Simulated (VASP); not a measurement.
A run of VASP 6.6.1 is set up as follows.

The input INCAR:

```
PREC = Accurate
ENCUT = 500
EDIFF = 1E-6
ISMEAR = 0
SIGMA = 0.05
LREAL = False
LASPH = True
NELM = 120
ALGO = Normal
ISIF = 2
LWAVE = False
LCHARG = False
GGA = PE
NBANDS = 15
GGA_COMPAT = False
```

The input KPOINTS:

```
Automatic mesh
0
Gamma
  6 6 6
```

The input POSCAR:

```
CsCl
1.0
    4.1230000000      0.0000000000      0.2704688000
    0.0000000000      4.1230000000      0.0000000000
    0.2704688000      0.0000000000      4.1230000000
Cs Cl
1 1
Direct
    0.0000000000      0.0000000000      0.0000000000
    0.5000000000      0.5000000000      0.5000000000
```

Potentials or basis: VASP PAW PBE potentials, release 64 (Cs_sv, Cl).

Launch:

```console
$ cat potpaw_PBE.64/Cs_sv/POTCAR potpaw_PBE.64/Cl/POTCAR > POTCAR
$ mpirun -np 1 vasp_std > vasp.out
```

Estimate the band gap on the k mesh.

5.19 eV.

Estimate the pressure.

1.6 GPa.

Stress tensor (GPa, compression positive):
```
 1.52  0.00 -1.16
 0.00  1.63  0.00
-1.16  0.00  1.52
```

Caveat: the cell differs from its parent crystal (strain +0.1312 x Voigt [0, 0, 0, 0, 1, 0]); spin-orbit coupling is left out, which moves the levels of the heavy elements. A k mesh can miss the band edges.

Timing: the PBE single point behind this (2 atoms in its input) took 32 s of wall time on one MPI rank of AMD EPYC 7R43 (Zen 3). The host was shared, so the time is rough.
